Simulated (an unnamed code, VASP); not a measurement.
## Nb2H3 in VASP and in the unnamed code

```
Nb H
1.0
     5.85936    0.00000    0.00000
     0.00000    5.85936    0.00000
     0.00000    0.00000    3.15530
Nb H
4 6
Direct
  0.22742 0.22742 0.00000
  0.77258 0.77258 0.00000
  0.77258 0.22742 0.00000
  0.22742 0.77258 0.00000
  0.33506 0.33506 0.50000
  0.66494 0.66494 0.50000
  0.66494 0.33506 0.50000
  0.33506 0.66494 0.50000
  0.00000 0.50000 0.00000
  0.50000 0.00000 0.00000
```

Alike in both runs: functional PBE; k mesh 4 × 4 × 4; occupations gaussian, width 0.1 eV; no spin polarisation.

The unnamed code relaxed the structure, and its values are those at the end. VASP's run is a single point on that final structure, the one shown.

```csv
,VASP,unnamed code
version,VASP 6.6.1,unnamed code
potentials or method,"VASP PAW PBE potentials, release 64 (Nb_sv, H)","scalar-relativistic, plane waves, PAW"
plane-wave cutoff (eV),520,420
valence electrons in the cell,58,58
```

|  | VASP | unnamed code | unnamed code less VASP |
| --- | --- | --- | --- |
| gap on the k mesh at the Fermi level (eV) | none | none | - |
| pressure (GPa) | -0.1 | 0.1 | +0.23 |
| rms of the force components (eV/Å) | 0.012 | 0.011 | -0.0010 |

A gap of «none» marks a metal or a gap that the smearing closes.

The k mesh is coarse, so the values compare programs but aren't converged.

Run times:

- unnamed code: 104 s of wall time on 1 thread of an Arm Neoverse V1, started by `dft run input.yaml --threads 1 --pin off --max-ram 2560MiB --backend cpu --events-out ev --progress --plain --runs-dir out`.

Each run was timed once on a host shared with other jobs, which can slow it. The unnamed code's time covers its whole relaxation, of 19 steps. The unnamed code was a development build.
